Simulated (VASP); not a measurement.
## PbSe: single point with PBE-based screened hybrid with 75 % exact exchange

Crystal: PbSe.

```xyz
4
Lattice="5.1741 0.0000 0.0000 -2.5871 4.4809 0.0000 0.0000 0.0000 6.2133" Properties=species:S:1:pos:R:3 pbc="T T T"
Pb    0.0000    2.9873    1.5533
Pb    2.5871    1.4936    4.6600
Se    2.5871    1.4936    1.5533
Se    0.0000    2.9873    4.6600
```

```json
{
  "Program": "VASP 6.6.1",
  "Task": "single point",
  "Functional": "PBE-based screened hybrid with 75 % exact exchange",
  "Potentials or basis": "VASP PAW PBE potentials, release 64 (Pb_d, Se)",
  "Cutoff": "520 eV",
  "k mesh": "6 × 6 × 2",
  "Occupations": "gaussian, width 0.01 eV",
  "Spin": "no spin polarisation",
  "Dipole correction": "no",
  "Grid for exact exchange (PRECFOCK)": "Normal",
  "Share of exact exchange": "0.75",
  "Further INCAR settings": "ALGO = Normal; EDIFF = 1e-07; NBANDS = 28",
  "Screening parameter": "0.3 1/Å"
}
```

```yaml
Pressure: -0.6 GPa
Band_gap_on_the_k_mesh: 2.47 eV
```

Stress tensor (GPa, compression positive):
```
-1.67  0.00  0.00
 0.00 -1.67  0.00
 0.00  0.00  1.68
```

Levels at points of the mesh, in eV from the valence-band top:
| k point | band 17 | band 18 | band 19 | band 20 | band 21 | band 22 | band 23 | band 24 |
| --- | --- | --- | --- | --- | --- | --- | --- | --- |
| (0.00, 0.00, 0.00) | -3.84 | -2.44 | -2.44 | -2.39 | 2.95 | 2.95 | 4.63 | 4.63 |
| (0.50, 0.00, 0.00) | -3.59 | -2.86 | -2.39 | -0.76 | 4.07 | 4.57 | 5.53 | 5.74 |
| (0.00, 0.00, 0.50) | -3.16 | -3.16 | -1.77 | -1.77 | 3.35 | 3.35 | 3.35 | 3.35 |
| (0.50, 0.00, 0.50) | -2.34 | -2.34 | -0.83 | -0.83 | 2.66 | 2.66 | 4.29 | 4.29 |

Run time: 44 min on 4 MPI ranks on Intel(R) Xeon(R) Platinum 8488C (Sapphire Rapids) (shared host), peak memory 0.43 GiB a rank.

Caveat: the k points lie up to 0.51 Å⁻¹ apart; the PAW data sets were made with another functional, which shifts forces and pressure a little; spin-orbit coupling is left out, which moves the levels of the heavy elements. A k mesh can miss the band edges.
